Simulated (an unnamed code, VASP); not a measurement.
## Cs3W in VASP and in the unnamed code

INCAR

```
ALGO     = Fast           # electronic algorithm
EDIFF    = 1E-6           # SCF threshold, eV
EDIFFG   = -0.01          # ionic threshold
ENCUT    = 600            # plane-wave cutoff, eV
GGA      = PE             # functional
IBRION   = 2              # ionic algorithm
ISIF     = 3              # what is computed and relaxed
ISMEAR   = 0              # smearing method
LASPH    = T              # aspherical terms in the spheres
LCHARG   = F              # write CHGCAR
LREAL    = F              # projectors in reciprocal space
LWAVE    = F              # write WAVECAR
NELM     = 60             # most SCF steps
NSW      = 100            # ionic steps
PREC     = Accurate       # precision mode
SIGMA    = 0.1            # smearing width, eV
```

File KPOINTS:

```
k-points
0
Gamma
  10 10 10
```

POSCAR

```
Cs3W
1.0
    5.3006897351      0.0000000000      0.0000000000
    0.0000000000      5.3006897351      0.0000000000
    0.0000000000      0.0000000000      5.3006897351
Cs W
3 1
Direct
    0.0000000000      0.5000000000      0.5000000000
    0.5000000000      0.0000000000      0.5000000000
    0.5000000000      0.5000000000      0.0000000000
    0.0000000000      0.0000000000      0.0000000000
```

Input for the unnamed code:

```yaml
crystal:
  lattice:
    - [5.3006897351, 0.0, 0.0]
    - [0.0, 5.3006897351, 0.0]
    - [0.0, 0.0, 5.3006897351]
  atoms:
    - { symbol: Cs, position: [0.0, 0.5, 0.5] }
    - { symbol: Cs, position: [0.5, 0.0, 0.5] }
    - { symbol: Cs, position: [0.5, 0.5, 0.0] }
    - { symbol: W, position: [0.0, 0.0, 0.0] }
basis:
  ecutwfc: 420
kpoints:
  mp_grid: { grid: [10, 10, 10] }
hamiltonian:
  xc: pbe
scf:
  occupations: { method: gaussian, width: 0.1 }
output:
  forces: true
  stress: true
  eigenvalues: true
relax:
  adjacent_minimum: "off"
  f_tol: 0.01
  max_steps: 80
  cell: { stress_tol: 0.05 }
```

Alike in both runs: task relaxation of cell and atoms; functional PBE; k mesh 10 × 10 × 10; occupations gaussian, width 0.1 eV; no spin polarisation.

```csv
,VASP,unnamed code
version,VASP 6.6.1,unnamed code
potentials or method,"VASP PAW PBE potentials, release 64 (Cs_sv, W_sv)","scalar-relativistic, plane waves, PAW"
plane-wave cutoff (eV),600,420
valence electrons in the cell,41,41
```

```tsv
	VASP	unnamed code	unnamed code less VASP
gap on the k mesh at the Fermi level, each at its own relaxed structure (eV)	none	none	-
relaxed volume (Å³/atom)	46.97	46.28	-0.687
relaxed length of the cell vector where the two differ most in proportion (Å)	5.727	5.699	-0.0281
```

A gap of «none» marks a metal or a gap that the smearing closes.

Spin-orbit coupling is off throughout. Noted on VASP's run: the volume moved by over 15 %.

Time and hardware:

|  | VASP | unnamed code |
| --- | --- | --- |
| wall time | not given | 85 s |
| run on | 1 core | 1 thread |
| processor | Intel Xeon 8259CL | Arm Neoverse V1 |
| launch command | `mpirun -np 1 vasp_std > vasp.out` | `dft run input.yaml --threads 1 --pin off --max-ram 2560MiB --backend cpu --events-out ev --progress --plain --runs-dir out` |

Each run was timed once on a shared host, so it is rough. The unnamed code's time covers its whole relaxation, of 6 steps. The unnamed code was a development build.
